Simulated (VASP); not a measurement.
# GaSb in VASP: notebook

The runs below take GaSb through single point, with PBE+D3(BJ).

Everything below comes from runs of VASP 6.6.1. Logs are shortened: lines on timing, memory, paths and dates and some standing lists are left out, and cuts for length are marked.

## 1. The cell of the first run

The cell holds a slab with vacuum, 4 atoms: a = 4.349 Å, b = 4.349 Å, c = 18.910 Å, α = 90.00°, β = 90.00°, γ = 120.00°.

## 2. Single point, PBE+D3(BJ)

Input file INCAR:

```
SYSTEM = GaSb
ALGO = Normal ; DIPOL = 0.5 0.5 0.400
EDIFF = 1E-6 ; ENCUT = 400
GGA = PE ; GGA_COMPAT = .False.
IDIPOL = 3 ; ISIF = 2
ISMEAR = 0 ; IVDW = 12
LASPH = .True. ; LCHARG = .True.
LDIPOL = .True. ; LELF = .True.
LREAL = .False. ; LVACPOTAV = .True.
LVHAR = .True. ; LWAVE = .False.
NBANDS = 26 ; NELM = 120
NELMDL = -8 ; PREC = Accurate
SIGMA = 0.05
```

Input file KPOINTS:

```
k-points
0
Gamma
  6 6 1
  0 0 0
```

Input file POSCAR:

```
GaSb
1.0
    4.3491655207      0.0000000000      0.0000000000
   -2.1745827604      3.7664878262      0.0000000000
    0.0000000000      0.0000000000     18.9102906451
Ga Sb
2 2
Direct
    0.3333333333      0.6666666667      0.2752546442
    0.6666666667      0.3333333333      0.5610855404
    0.6666666667      0.3333333333      0.2379656709
    0.3333333333      0.6666666667      0.5237965671
```

Potentials or basis: VASP PAW PBE potentials, release 64 (Ga_d, Sb).

Command:

```sh
cat potpaw_PBE.64/Ga_d/POTCAR potpaw_PBE.64/Sb/POTCAR > POTCAR
mpirun -np 1 vasp_std > vasp.out
```

OUTCAR:

```text
SYSTEM = GaSb
   EDIFF = 1E-6
   ENCUT = 400
   GGA = PE
   ISIF = 2
   ISMEAR = 0
   IVDW = 12
   LASPH = .True.
   LREAL = .False.
   NELM = 120
   NELMDL = -8
   PREC = Accurate
 IVDW          = 12

 ion  position               nearest neighbor table
   1  0.333  0.667  0.275-   3 2.61   3 2.61   3 2.61
   2  0.667  0.333  0.561-   4 2.61   4 2.61   4 2.61
   3  0.667  0.333  0.238-   1 2.61   1 2.61   1 2.61
   4  0.333  0.667  0.524-   2 2.61   2 2.61   2 2.61

  LATTYP: Found a hexagonal cell.
 ALAT       =     4.3491655207
 C/A-ratio  =     4.3480273526

  Lattice vectors:

 A1 = (   4.3491655207,   0.0000000000,   0.0000000000)
 A2 = (  -2.1745827604,   3.7664878262,   0.0000000000)
 A3 = (   0.0000000000,   0.0000000000,  18.9102906451)

Analysis of symmetry for initial positions (statically):
=====================================================================
 Subroutine PRICEL returns:
 Original cell was already a primitive cell.

 Routine SETGRP: Setting up the symmetry group for a
 hexagonal supercell.

 Subroutine GETGRP returns: Found  6 space group operations
 (whereof  6 operations were pure point group operations)
 out of a pool of 24 trial point group operations.

The static configuration has the point symmetry C_3v.

Analysis of symmetry for dynamics (positions and initial velocities):
=====================================================================
 Subroutine PRICEL returns:
 Original cell was already a primitive cell.

 Routine SETGRP: Setting up the symmetry group for a
 hexagonal supercell.

 Subroutine GETGRP returns: Found  6 space group operations
 (whereof  6 operations were pure point group operations)
 out of a pool of 24 trial point group operations.

The dynamic configuration has the point symmetry C_3v.

 Subroutine INISYM returns: Found  6 space group operations
 (whereof  6 operations are pure point group operations),
 and found     1 'primitive' translations

----------------------------------------------------------------------------------------

                                     Primitive cell

  volume of cell :     309.7710

  direct lattice vectors                    reciprocal lattice vectors
     4.349165521  0.000000000  0.000000000     0.229929166  0.132749666  0.000000000
    -2.174582760  3.766487826  0.000000000     0.000000000  0.265499332  0.000000000
     0.000000000  0.000000000 18.910290645     0.000000000  0.000000000  0.052881260

  length of vectors
     4.349165521  4.349165521 18.910290645     0.265499332  0.265499332  0.052881260

  position of ions in fractional coordinates (direct lattice)
     0.333333333  0.666666667  0.275254644
     0.666666667  0.333333333  0.561085540
     0.666666667  0.333333333  0.237965671
     0.333333333  0.666666667  0.523796567

  ion indices of the primitive-cell ions
   primitive index   ion index
                 1           1
                 2           2
                 3           3
                 4           4

----------------------------------------------------------------------------------------

 KPOINTS: k-points

Automatic generation of k-mesh.
 Grid dimensions read from file:
 generate k-points for:    6    6    1

 Generating k-lattice:

  Cartesian coordinates                     Fractional coordinates (reciprocal lattice)
     0.038321528  0.022124944  0.000000000     0.166666667 -0.000000000  0.000000000
     0.000000000  0.044249889  0.000000000     0.000000000  0.166666667  0.000000000
     0.000000000  0.000000000  0.052881260     0.000000000  0.000000000  1.000000000

  Length of vectors
     0.044249889  0.044249889  0.052881260

  Shift w.r.t. Gamma in fractional coordinates (k-lattice)
     0.000000000  0.000000000  0.000000000

 Subroutine IBZKPT returns following result:
 ===========================================

 Found      7 irreducible k-points:

 Following reciprocal coordinates:
            Coordinates               Weight
  0.000000  0.000000  0.000000      1.000000
  0.166667 -0.000000  0.000000      6.000000
  0.333333 -0.000000  0.000000      6.000000
  0.500000 -0.000000  0.000000      3.000000
  0.166667  0.166667  0.000000      6.000000
  0.333333  0.166667  0.000000     12.000000
  0.333333  0.333333  0.000000      2.000000
   k-points           NKPTS =      7   k-points in BZ     NKDIM =      7   number of bands    NBANDS=     26
   number of dos      NEDOS =    301   number of ions     NIONS =      4
   total plane-waves  NPLWV =  98784
   dimension x,y,z NGX =    28 NGY =   28 NGZ =  126
   dimension x,y,z NGXF=    56 NGYF=   56 NGZF=  252
   ions per type =               2   2
   NGX,Y,Z   is equivalent  to a cutoff of  10.70, 10.70, 11.08 a.u.
   NGXF,Y,Z  is equivalent  to a cutoff of  21.41, 21.41, 22.15 a.u.
 SYSTEM =  GaSb
   PREC   = accura    normal or accurate (medium, high low for compatibility)
   ISTART =      0    job   : 0-new  1-cont  2-samecut
   ICHARG =      2    charge: 1-file 2-atom 10-const
   ISPIN  =      1    spin polarized calculation?
   LNONCOLLINEAR =      F non collinear calculations
   LSORBIT =      F    spin-orbit coupling
   LASPH  =      T    aspherical Exc in radial PAW
   ENCUT  =  400.0 eV  29.40 Ry    5.42 a.u.   7.09  7.09 30.84*2*pi/ulx,y,z
   NELM   =    120;   NELMIN=  2; NELMDL= -8     # of ELM steps
   EDIFF  = 0.1E-05   stopping-criterion for ELM
   LREAL  =      F    real-space projection
   EDIFFG = 0.1E-04   stopping-criterion for IOM
   NSW    =      0    number of steps for IOM
   IBRION =     -1    ionic relax: 0-MD 1-quasi-New 2-CG
   NFREE  =      0    steps in history (QN), initial steepest desc. (CG)
   ISIF   =      2    stress and relaxation
   ISYM   =      2    0-nonsym 1-usesym 2-fastsym
   POTIM  = 0.5000    time-step for ionic-motion
   TEBEG  =    0.0;   TEEND  =   0.0 temperature during run
   PSTRESS=    0.0 pullay stress
   NELECT =      36.0000    total number of electrons
   NUPDOWN=      -1.0000    fix difference up-down
   EMIN   =  10.00;   EMAX   =-10.00  energy-range for DOS
   EFERMI =   0.00;   METHOD = LEGACY
   ISMEAR =     0;   SIGMA  =   0.05  broadening in eV -4-tet -1-fermi 0-gaus
   EFERMI_NEDOS =   21; number of points for ismear=-14 and -15
   IALGO  =     38    algorithm
   IMIX   =      4    mixing-type and parameters
     AMIX     =   0.40;   BMIX     =  1.00
     AMIX_MAG =   1.60;   BMIX_MAG =  1.00
  volume/ion in A,a.u.               =      77.44       522.61
  Fermi-wavevector in a.u.,A,eV,Ry     =   0.798906  1.509713  8.683919  0.638250
  Thomas-Fermi vector in A             =   1.905907
   LORBIT       =      0    0 simple, 1 ext, 2 COOP (PROOUT), +10 PAW based schemes
   GGA     = PE    functional components
   LHFCALC =     F    Hartree Fock is set to
   AEXX    =    0.0000 exact exchange contribution
   IVDW    =    12    specifies the selected vdW correction
   LEPSILON=     F    determine dielectric tensor
   LRPA    =     F    only Hartree local field effects (RPA)
 non-spin polarized calculation
 Gauss-broadening in eV      SIGMA  =   0.05
  energy-cutoff  :      400.00
  volume of cell :      309.77
 maximum number of plane-waves:      5661
   NGX = 15   NGY = 15   NGZ = 61

 number of electron      35.9999999 magnetization

 dipolmoment           0.000000      0.000000     -0.103163 electrons x Angstroem

 Free energy of the ion-electron system (eV)
  ---------------------------------------------------
  ext. energy  EPLUGINS =         0.00000000
  ---------------------------------------------------
  free energy    TOTEN  =       -13.17994869 eV

  energy without entropy =      -13.17994839  energy(sigma->0) =      -13.17994854

 E-fermi :  -1.0438     XC(G=0):  -4.3459

 val. band max:       -1.1956711352   @ k =   0.0000   0.0000   0.0000
 cond. band min:      -0.8974712732   @ k =   0.0000   0.0000   0.0000
 fundamental gap:      0.2981998621
 Fermi energy:        -1.0438043929

 k-point     1 :       0.0000    0.0000    0.0000
  band No.  band energies     occupation
      1     -16.4095      2.00000
      2     -16.3541      2.00000
      3     -16.3541      2.00000
      4     -16.2891      2.00000
      5     -16.2891      2.00000
      6     -15.7786      2.00000
[... 18 lines left out ...]
     25       3.0178      0.00000
     26       3.0178      0.00000

 k-point     2 :       0.1667   -0.0000    0.0000
  band No.  band energies     occupation
      1     -16.4050      2.00000
      2     -16.3581      2.00000
      3     -16.3543      2.00000
      4     -16.2916      2.00000
      5     -16.2848      2.00000
      6     -15.7741      2.00000
[... 18 lines left out ...]
     25       3.2696      0.00000
     26       3.3131      0.00000

 k-point     3 :       0.3333   -0.0000    0.0000
  band No.  band energies     occupation
      1     -16.3957      2.00000
      2     -16.3664      2.00000
      3     -16.3547      2.00000
      4     -16.2967      2.00000
      5     -16.2761      2.00000
      6     -15.7649      2.00000
[... 18 lines left out ...]
     25       4.4378      0.00000
     26       4.7236      0.00000

 k-point     4 :       0.5000   -0.0000    0.0000
  band No.  band energies     occupation
      1     -16.3904      2.00000
      2     -16.3712      2.00000
      3     -16.3550      2.00000
      4     -16.2992      2.00000
      5     -16.2716      2.00000
      6     -15.7597      2.00000
[... 18 lines left out ...]
     25       4.9802      0.00000
     26       5.0423      0.00000

 k-point     5 :       0.1667    0.1667    0.0000
  band No.  band energies     occupation
      1     -16.3979      2.00000
      2     -16.3639      2.00000
      3     -16.3550      2.00000
      4     -16.2950      2.00000
      5     -16.2788      2.00000
      6     -15.7670      2.00000
[... 18 lines left out ...]
     25       3.5228      0.00000
     26       4.2286      0.00000

 k-point     6 :       0.3333    0.1667    0.0000
  band No.  band energies     occupation
      1     -16.3891      2.00000
      2     -16.3712      2.00000
      3     -16.3560      2.00000
      4     -16.2984      2.00000
      5     -16.2729      2.00000
      6     -15.7583      2.00000
[... 18 lines left out ...]
     25       4.2754      0.00000
     26       4.8280      0.00000

 k-point     7 :       0.3333    0.3333    0.0000
  band No.  band energies     occupation
      1     -16.3823      2.00000
      2     -16.3762      2.00000
      3     -16.3572      2.00000
      4     -16.2988      2.00000
      5     -16.2721      2.00000
      6     -15.7514      2.00000
[... 18 lines left out ...]
     25       4.7183      0.00000
     26       4.8274      0.00000

------------------------ aborting loop because EDIFF is reached ----------------------------------------

 Edisp (eV)   -0.67566

 E8    (eV) :    -0.3226

  FORCE on cell =-STRESS in cart. coord.  units (eV):
  Direction    XX          YY          ZZ          XY          YZ          ZX
  --------------------------------------------------------------------------------------
  -------------------------------------------------------------------------------------
  Total      -0.11512    -0.11512    -0.62978     0.00000     0.00000     0.00000
  in kB      -0.59541    -0.59541    -3.25729     0.00000     0.00000     0.00000
  external pressure =       -1.48 kB  Pullay stress =        0.00 kB

 VOLUME and BASIS-vectors are now :
 -----------------------------------------------------------------------------
  energy-cutoff  :      400.00
  volume of cell :      309.77
      direct lattice vectors                 reciprocal lattice vectors
     4.349165521  0.000000000  0.000000000     0.229929166  0.132749666  0.000000000
    -2.174582760  3.766487826  0.000000000     0.000000000  0.265499332  0.000000000
     0.000000000  0.000000000 18.910290645     0.000000000  0.000000000  0.052881260

 POSITION                                       TOTAL-FORCE (eV/Angst)
 -----------------------------------------------------------------------------------
     -0.00000      2.51099      5.20515         0.000000     -0.000000      0.095252
      2.17458      1.25550     10.61029        -0.000000      0.000000     -0.004255
      2.17458      1.25550      4.50000        -0.000000      0.000000      0.008881
     -0.00000      2.51099      9.90515         0.000000     -0.000000     -0.099878
 -----------------------------------------------------------------------------------
    total drift:                               -0.000001     -0.000002     -0.000038

  FREE ENERGIE OF THE ION-ELECTRON SYSTEM (eV)
  ---------------------------------------------------
  free  energy   TOTEN  =       -13.8556055888 eV

  energy  without entropy=      -13.8556052849  energy(sigma->0) =      -13.85560544

 vacuum level on the upper side and lower side of the slab         2.806         3.945
```

Wall time 86 s (1 thread of Intel Xeon 8481C, shared host); peak memory 0.3 GiB.

What came out:

```
Free energy                : -13.8556 eV
Largest force              : 0.100 eV/Å
Band gap on the k mesh     : 0.30 eV
Dispersion energy per atom : -0.169 eV
```

Forces on the atoms (eV/Å):
```
Ga   0.000  0.000  0.095
Ga   0.000  0.000 -0.004
Sb   0.000  0.000  0.009
Sb   0.000  0.000 -0.100
```

Caveat: semilocal functionals underestimate gaps, and a narrow one can read as zero; spin-orbit coupling is left out, which moves the levels of the heavy elements.

## 3. Single point, PBE+D3(BJ) (layers slid over each other)

Input file INCAR:

```
SYSTEM = GaSb
PREC = Accurate ; ENCUT = 400
EDIFF = 1E-6 ; ISMEAR = 0
SIGMA = 0.05 ; LREAL = .FALSE.
LASPH = .TRUE. ; NELM = 120
ALGO = Normal ; ISIF = 2
LWAVE = .FALSE. ; LCHARG = .FALSE.
LDIPOL = .TRUE. ; IDIPOL = 3
DIPOL = 0.5 0.5 0.389 ; GGA = PE
IVDW = 12 ; NBANDS = 26
GGA_COMPAT = .FALSE. ; NELMDL = -8
```

Input file KPOINTS:

```
regular mesh
0
G
  6 6 1
  0 0 0
```

Input file POSCAR:

```
GaSb
1.0
    4.3491655207      0.0000000000      0.0000000000
   -2.1745827604      3.7664878262      0.0000000000
    0.0000000000      0.0000000000     18.9102906451
Ga Sb
2 2
Direct
    0.3333333333      0.6666666667      0.2752546442
    1.0000000000      0.0000000000      0.5399330363
    0.6666666667      0.3333333333      0.2379656709
    0.6666666667      0.3333333333      0.5026440630
```

Potentials or basis: VASP PAW PBE potentials, release 64 (Ga_d, Sb).

Command:

```sh
cat potpaw_PBE.64/Ga_d/POTCAR potpaw_PBE.64/Sb/POTCAR > POTCAR
mpirun -np 1 vasp_std > vasp.out
```

Wall time 66 s (1 thread of Intel Xeon 8481C, shared host); peak memory 0.3 GiB.

The run converged. Its results:

```yaml
Free_energy: -13.8789 eV
Largest_force: 0.116 eV/Å
Band_gap_on_the_k_mesh: 0.47 eV (least direct gap 0.55 eV)
Dispersion_energy_per_atom: -0.178 eV
```

Forces on the atoms (eV/Å):
```
Ga   0.000  0.000  0.085
Ga   0.000  0.000  0.025
Sb   0.000  0.000  0.007
Sb   0.000  0.000 -0.116
```

Levels at points of the mesh, in eV from the valence-band top:
| k point | band 14 | band 15 | band 16 | band 17 | band 18 | band 19 | band 20 | band 21 | band 22 | band 23 |
| --- | --- | --- | --- | --- | --- | --- | --- | --- | --- | --- |
| (0.00, 0.00, 0.00) | -2.48 | -0.45 | -0.45 | -0.08 | -0.08 | 0.47 | 0.84 | 2.37 | 3.52 | 3.76 |
| (0.50, 0.00, 0.00) | -5.81 | -1.79 | -1.42 | -1.12 | -0.60 | 0.77 | 1.25 | 1.84 | 2.26 | 5.14 |

Caveat: the cell differs from its parent crystal (layers slid over each other); semilocal functionals underestimate gaps, and a narrow one can read as zero; spin-orbit coupling is left out, which moves the levels of the heavy elements.
